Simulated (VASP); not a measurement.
# BiAs (P6_3mc) in VASP: single point with PBE

Aim: the single point of BiAs with PBE.

Program: VASP 6.6.1. These are calculated values, not measurements. Logs are shortened: lines on timing, memory, paths and dates and some standing lists are left out, and cuts for length are marked.

## Step 1: The cell of the first run

Symmetry: P6_3mc, No. 186, hexagonal system. The conventional cell has a = 5.058 Å, b = 5.058 Å, c = 12.539 Å, α = 90.00°, β = 90.00°, γ = 120.00°. Within 3.7 Å of Bi (site symmetry 3m) lie 4 As at 2.82 to 2.94 Å. Within 3.7 Å of Bi (site symmetry 3m) lie 5 As at 2.80 to 3.47 Å. As (site symmetry 3m) has 4 Bi at 2.82 to 2.94 Å within 3.7 Å. Within 3.7 Å of As (site symmetry 3m) lie 5 Bi at 2.80 to 3.47 Å.

## Step 2: Single point, PBE

INCAR reads:

```
PREC     = Accurate       # precision mode
ENCUT    = 520            # plane-wave cutoff, eV
EDIFF    = 1E-6           # SCF threshold, eV
ISMEAR   = 0              # smearing method
SIGMA    = 0.01           # smearing width, eV
LREAL    = F              # projectors in reciprocal space
LASPH    = T              # aspherical terms in the spheres
NELM     = 60             # most SCF steps
ALGO     = Normal         # electronic algorithm
ISIF     = 2              # what is computed and relaxed
LWAVE    = F              # write WAVECAR
LCHARG   = T              # write CHGCAR
GGA      = PE             # functional
LELF     = T              # ELF
LVHAR    = T            
NBANDS   = 50             # bands
```

KPOINTS reads:

```
regular mesh
0
Gamma
  12 12 4
```

POSCAR reads:

```
BiAs
1.0
    5.0581474021      0.0000000000      0.0000000000
   -2.5290737010      4.3804841463      0.0000000000
    0.0000000000      0.0000000000     12.5392429839
Bi As
4 4
Direct
    0.6666666667      0.3333333333      0.2062648973
    0.0000000000      0.0000000000      0.4546316703
    0.3333333333      0.6666666667      0.7062648973
    0.0000000000      0.0000000000      0.9546316703
    0.6666666667      0.3333333333      0.9810707023
    0.0000000000      0.0000000000      0.2311676501
    0.3333333333      0.6666666667      0.4810707023
    0.0000000000      0.0000000000      0.7311676501
```

Potentials or basis: VASP PAW PBE potentials, release 64 (Bi_d, As).

Launch:

```console
cat potpaw_PBE.64/Bi_d/POTCAR potpaw_PBE.64/As/POTCAR > POTCAR
mpirun -np 1 vasp_std > vasp.out
```

OUTCAR:

```text
PREC = Accurate
   ENCUT = 520
   EDIFF = 1E-6
   ISMEAR = 0
   LREAL = F
   LASPH = T
   NELM = 60
   ISIF = 2
   GGA = PE

 ion  position               nearest neighbor table
   1  0.667  0.333  0.206-   5 2.82   6 2.94   6 2.94   6 2.94
   2  0.000  0.000  0.455-   6 2.80   7 2.94   7 2.94   7 2.94
   3  0.333  0.667  0.706-   7 2.82   8 2.94   8 2.94   8 2.94
   4  0.000  0.000  0.955-   8 2.80   5 2.94   5 2.94   5 2.94
   5  0.667  0.333  0.981-   1 2.82   4 2.94   4 2.94   4 2.94
   6  0.000  0.000  0.231-   2 2.80   1 2.94   1 2.94   1 2.94
   7  0.333  0.667  0.481-   3 2.82   2 2.94   2 2.94   2 2.94
   8  0.000  0.000  0.731-   4 2.80   3 2.94   3 2.94   3 2.94

  LATTYP: Found a hexagonal cell.
 ALAT       =     5.0581474021
 C/A-ratio  =     2.4790188951

  Lattice vectors:

 A1 = (   5.0581474021,   0.0000000000,   0.0000000000)
 A2 = (  -2.5290737010,   4.3804841463,   0.0000000000)
 A3 = (   0.0000000000,   0.0000000000,  12.5392429839)

Analysis of symmetry for initial positions (statically):
=====================================================================
 Subroutine PRICEL returns:
 Original cell was already a primitive cell.

 Routine SETGRP: Setting up the symmetry group for a
 hexagonal supercell.

 Subroutine GETGRP returns: Found 12 space group operations
 (whereof  6 operations were pure point group operations)
 out of a pool of 24 trial point group operations.

The static configuration has the point symmetry C_3v.
 The point group associated with its full space group is C_6v.

Analysis of symmetry for dynamics (positions and initial velocities):
=====================================================================
 Subroutine PRICEL returns:
 Original cell was already a primitive cell.

 Routine SETGRP: Setting up the symmetry group for a
 hexagonal supercell.

 Subroutine GETGRP returns: Found 12 space group operations
 (whereof  6 operations were pure point group operations)
 out of a pool of 24 trial point group operations.

The dynamic configuration has the point symmetry C_3v.
 The point group associated with its full space group is C_6v.

 Subroutine INISYM returns: Found 12 space group operations
 (whereof  6 operations are pure point group operations),
 and found     1 'primitive' translations

----------------------------------------------------------------------------------------

                                     Primitive cell

  volume of cell :     277.8337

  direct lattice vectors                    reciprocal lattice vectors
     5.058147402  0.000000000  0.000000000     0.197700842  0.114142634  0.000000000
    -2.529073701  4.380484146  0.000000000     0.000000000  0.228285269  0.000000000
     0.000000000  0.000000000 12.539242984     0.000000000  0.000000000  0.079749631

  length of vectors
     5.058147402  5.058147402 12.539242984     0.228285269  0.228285269  0.079749631

  position of ions in fractional coordinates (direct lattice)
     0.666666667  0.333333333  0.206264897
     0.000000000  0.000000000  0.454631670
     0.333333333  0.666666667  0.706264897
     0.000000000  0.000000000  0.954631670
     0.666666667  0.333333333  0.981070702
     0.000000000  0.000000000  0.231167650
     0.333333333  0.666666667  0.481070702
     0.000000000  0.000000000  0.731167650

  ion indices of the primitive-cell ions
   primitive index   ion index
                 1           1
                 2           2
                 3           3
                 4           4
                 5           5
                 6           6
                 7           7
                 8           8

----------------------------------------------------------------------------------------

 KPOINTS: regular mesh

Automatic generation of k-mesh.
 Grid dimensions read from file:
 generate k-points for:   12   12    4

 Generating k-lattice:

  Cartesian coordinates                     Fractional coordinates (reciprocal lattice)
     0.016475070  0.009511886  0.000000000     0.083333333  0.000000000  0.000000000
     0.000000000  0.019023772  0.000000000     0.000000000  0.083333333  0.000000000
     0.000000000  0.000000000  0.019937408     0.000000000  0.000000000  0.250000000

  Length of vectors
     0.019023772  0.019023772  0.019937408

  Shift w.r.t. Gamma in fractional coordinates (k-lattice)
     0.000000000  0.000000000  0.000000000

 Subroutine IBZKPT returns following result:
 ===========================================

 Found     57 irreducible k-points:

 Following reciprocal coordinates:
            Coordinates               Weight
  0.000000  0.000000  0.000000      1.000000
  0.083333 -0.000000  0.000000      6.000000
  0.166667 -0.000000  0.000000      6.000000
  0.250000  0.000000  0.000000      6.000000
  0.333333  0.000000  0.000000      6.000000
  0.416667  0.000000  0.000000      6.000000
[... 16 lines left out ...]
  0.250000  0.000000  0.250000     12.000000
  0.333333  0.000000  0.250000     12.000000
 [... further k-points ...]
   k-points           NKPTS =     57   k-points in BZ     NKDIM =     57   number of bands    NBANDS=     50
   number of dos      NEDOS =    301   number of ions     NIONS =      8
   total plane-waves  NPLWV = 153600
   dimension x,y,z NGX =    40 NGY =   40 NGZ =   96
   dimension x,y,z NGXF=    80 NGYF=   80 NGZF=  192
   ions per type =               4   4
   NGX,Y,Z   is equivalent  to a cutoff of  13.15, 13.15, 12.73 a.u.
   NGXF,Y,Z  is equivalent  to a cutoff of  26.29, 26.29, 25.46 a.u.
 SYSTEM =  unknown system
   PREC   = accura    normal or accurate (medium, high low for compatibility)
   ISTART =      0    job   : 0-new  1-cont  2-samecut
   ICHARG =      2    charge: 1-file 2-atom 10-const
   ISPIN  =      1    spin polarized calculation?
   LNONCOLLINEAR =      F non collinear calculations
   LSORBIT =      F    spin-orbit coupling
   LASPH  =      T    aspherical Exc in radial PAW
   ENCUT  =  520.0 eV  38.22 Ry    6.18 a.u.   9.40  9.40 23.31*2*pi/ulx,y,z
   NELM   =     60;   NELMIN=  2; NELMDL= -5     # of ELM steps
   EDIFF  = 0.1E-05   stopping-criterion for ELM
   LREAL  =      F    real-space projection
   EDIFFG = 0.1E-04   stopping-criterion for IOM
   NSW    =      0    number of steps for IOM
   IBRION =     -1    ionic relax: 0-MD 1-quasi-New 2-CG
   NFREE  =      0    steps in history (QN), initial steepest desc. (CG)
   ISIF   =      2    stress and relaxation
   ISYM   =      2    0-nonsym 1-usesym 2-fastsym
   POTIM  = 0.5000    time-step for ionic-motion
   TEBEG  =    0.0;   TEEND  =   0.0 temperature during run
   PSTRESS=    0.0 pullay stress
   NELECT =      80.0000    total number of electrons
   NUPDOWN=      -1.0000    fix difference up-down
   EMIN   =  10.00;   EMAX   =-10.00  energy-range for DOS
   EFERMI =   0.00;   METHOD = LEGACY
   ISMEAR =     0;   SIGMA  =   0.01  broadening in eV -4-tet -1-fermi 0-gaus
   EFERMI_NEDOS =   21; number of points for ismear=-14 and -15
   IALGO  =     38    algorithm
   IMIX   =      4    mixing-type and parameters
     AMIX     =   0.40;   BMIX     =  1.00
     AMIX_MAG =   1.60;   BMIX_MAG =  1.00
  volume/ion in A,a.u.               =      34.73       234.36
  Fermi-wavevector in a.u.,A,eV,Ry     =   1.081044  2.042876 15.900519  1.168655
  Thomas-Fermi vector in A             =   2.217050
   LORBIT       =      0    0 simple, 1 ext, 2 COOP (PROOUT), +10 PAW based schemes
   GGA     = PE    functional components
   LHFCALC =     F    Hartree Fock is set to
   AEXX    =    0.0000 exact exchange contribution
   IVDW    =     0    specifies the selected vdW correction
   LEPSILON=     F    determine dielectric tensor
   LRPA    =     F    only Hartree local field effects (RPA)
 non-spin polarized calculation
 Gauss-broadening in eV      SIGMA  =   0.01
  energy-cutoff  :      520.00
  volume of cell :      277.83
 maximum number of plane-waves:      7534
 NGX is ok and might be reduce to    40

 number of electron      80.0000004 magnetization

 Free energy of the ion-electron system (eV)
  ---------------------------------------------------
  ext. energy  EPLUGINS =         0.00000000
  ---------------------------------------------------
  free energy    TOTEN  =       -33.57022962 eV

  energy without entropy =      -33.57022962  energy(sigma->0) =      -33.57022962

 E-fermi :   4.4500     XC(G=0):  -8.5988

 val. band max:        4.3331721095   @ k =   0.3333   0.3333   0.0000
 cond. band min:       4.5494921274   @ k =   0.2500   0.2500   0.0000
 fundamental gap:      0.2163200180
 Fermi energy:         4.4499947861

 k-point     1 :       0.0000    0.0000    0.0000
  band No.  band energies     occupation
      1     -18.9188      2.00000
      2     -18.9188      2.00000
      3     -18.9186      2.00000
      4     -18.9182      2.00000
      5     -18.9182      2.00000
      6     -18.9170      2.00000
[... 42 lines left out ...]
     49       6.0378      0.00000
     50       6.4732      0.00000

 k-point     2 :       0.0833   -0.0000    0.0000
  band No.  band energies     occupation
      1     -18.9193      2.00000
      2     -18.9186      2.00000
      3     -18.9185      2.00000
      4     -18.9180      2.00000
      5     -18.9179      2.00000
      6     -18.9166      2.00000
[... 42 lines left out ...]
     49       6.2938      0.00000
     50       6.7303      0.00000

 k-point     3 :       0.1667   -0.0000    0.0000
  band No.  band energies     occupation
      1     -18.9198      2.00000
      2     -18.9193      2.00000
      3     -18.9178      2.00000
      4     -18.9173      2.00000
      5     -18.9171      2.00000
      6     -18.9159      2.00000
[... 1102 lines left out ...]
     49       6.8590      0.00000
     50       7.1788      0.00000

 k-point    24 :       0.3333    0.0000    0.2500
  band No.  band energies     occupation
      1     -18.9209      2.00000
      2     -18.9205      2.00000
      3     -18.9158      2.00000
      4     -18.9155      2.00000
      5     -18.9153      2.00000
      6     -18.9146      2.00000
[... 42 lines left out ...]
     49       7.2797      0.00000
     50       7.4715      0.00000

 [... further k-points ...]

------------------------ aborting loop because EDIFF is reached ----------------------------------------

  FORCE on cell =-STRESS in cart. coord.  units (eV):
  Direction    XX          YY          ZZ          XY          YZ          ZX
  --------------------------------------------------------------------------------------
  -------------------------------------------------------------------------------------
  Total        0.0025737      0.0025737      0.0746625      0.0000000      0.0000000      0.0000000
  in kB        0.0148418      0.0148418      0.4305544      0.0000000      0.0000000      0.0000000
  external PRESSURE =       0.1534126 kB  Pullay stress =       0.0000000 kB

 VOLUME and BASIS-vectors are now :
 -----------------------------------------------------------------------------
  energy-cutoff  :      520.00
  volume of cell :      277.83
      direct lattice vectors                 reciprocal lattice vectors
     5.058147402  0.000000000  0.000000000     0.197700842  0.114142634  0.000000000
    -2.529073701  4.380484146  0.000000000     0.000000000  0.228285269  0.000000000
     0.000000000  0.000000000 12.539242984     0.000000000  0.000000000  0.079749631

 POSITION                                       TOTAL-FORCE (eV/Angst)
 -----------------------------------------------------------------------------------
      2.52907      1.46016      2.58641        -0.000000      0.000000      0.009527
      0.00000      0.00000      5.70074        -0.000000      0.000000      0.009589
     -0.00000      2.92032      8.85603         0.000000     -0.000000      0.009527
      0.00000      0.00000     11.97036         0.000000     -0.000000      0.009589
      2.52907      1.46016     12.30188         0.000000     -0.000000     -0.009695
      0.00000      0.00000      2.89867         0.000000     -0.000000     -0.009420
     -0.00000      2.92032      6.03226        -0.000000     -0.000000     -0.009695
      0.00000      0.00000      9.16829         0.000000      0.000000     -0.009420
 -----------------------------------------------------------------------------------
    total drift:                               -0.000000     -0.000000      0.001241

  FREE ENERGIE OF THE ION-ELECTRON SYSTEM (eV)
  ---------------------------------------------------
  free  energy   TOTEN  =       -33.5702296180 eV

  energy  without entropy=      -33.5702296180  energy(sigma->0) =      -33.57022962
```

It took 17 min on 1 thread of Intel Xeon (Emerald Rapids), shared host; peak memory 0.8 GiB.

What came out:

* Free energy: -33.5702 eV
* Pressure: 0.0 GPa
* Largest force: 0.010 eV/Å
* Band gap on the k mesh: 0.22 eV (least direct gap 0.33 eV)

Forces on the atoms (eV/Å):
```
Bi   0.000  0.000  0.010
Bi   0.000  0.000  0.010
Bi   0.000  0.000  0.010
Bi   0.000  0.000  0.010
As   0.000  0.000 -0.010
As   0.000  0.000 -0.009
As   0.000  0.000 -0.010
As   0.000  0.000 -0.009
```

Levels at points of the mesh, in eV from the valence-band top:
```
           k point  band 37  band 38  band 39  band 40  band 41  band 42  band 43  band 44
(0.00, 0.00, 0.00)    -1.95    -1.94    -1.94    -1.44     0.49     0.49     0.72     0.72
(0.50, 0.00, 0.00)    -1.90    -1.83    -1.70    -1.02     0.25     1.46     1.97     2.40
(0.00, 0.00, 0.50)    -2.23    -2.23    -1.21    -1.21     0.66     0.66     0.66     0.66
(0.50, 0.00, 0.50)    -2.12    -2.12    -1.01    -1.01     1.44     1.44     2.02     2.02
```

Caveat: spin-orbit coupling is left out, which moves the levels of the heavy elements.
